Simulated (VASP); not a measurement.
A run of VASP 6.6.1:

File POSCAR:

```
Ba
1.0
    1.8963500000     -3.5405000000      0.0000000000
    1.8963500000      3.5405000000      0.0000000000
    0.0000000000      0.0000000000      5.7000000000
Ba
1
Direct
    0.0000000000      0.0000000000      0.0000000000
```

INCAR.step1

```
SYSTEM = Ba
  ALGO = Normal
  EDIFF = 1E-4
  ENCUT = 520
  GGA = PE
  ISMEAR = 0
  LASPH = .True.
  LCHARG = .False.
  LREAL = .False.
  LWAVE = .True.
  NBANDS = 11
  NELM = 80
  PREC = Accurate
  SIGMA = 0.15
```

Contents of INCAR.step2:

```
SYSTEM = Ba
  ALGO = Normal
  EDIFF = 1E-6
  ENCUT = 520
  ISIF = 2
  ISMEAR = 0
  ISTART = 1
  LASPH = .True.
  LCHARG = .False.
  LMIXTAU = .True.
  LREAL = .False.
  LWAVE = .False.
  METAGGA = R2SCAN
  NBANDS = 11
  NELM = 80
  PREC = Accurate
  SIGMA = 0.15
```

KPOINTS

```
k-points
0
Gamma
  14 14 8
  0 0 0
```

Potentials or basis: VASP PAW PBE potentials, release 64 (Ba_sv).

Command:

```bash
$ cat potpaw_PBE.64/Ba_sv/POTCAR > POTCAR
$ cp INCAR.step1 INCAR
$ mpirun -np 1 vasp_std > vasp.out
$ cp INCAR.step2 INCAR
$ mpirun -np 1 vasp_std > vasp.out
```

Hardware: 1 thread of Intel(R) Xeon(R) 6975P-C (Granite Rapids), with other jobs on the host.

Task: How long does it take, and how much memory?

Result: It took 8.8 min on 1 thread of Intel(R) Xeon(R) 6975P-C (Granite Rapids), on a shared host, peak memory 0.37 GiB. Counts: k points 285.
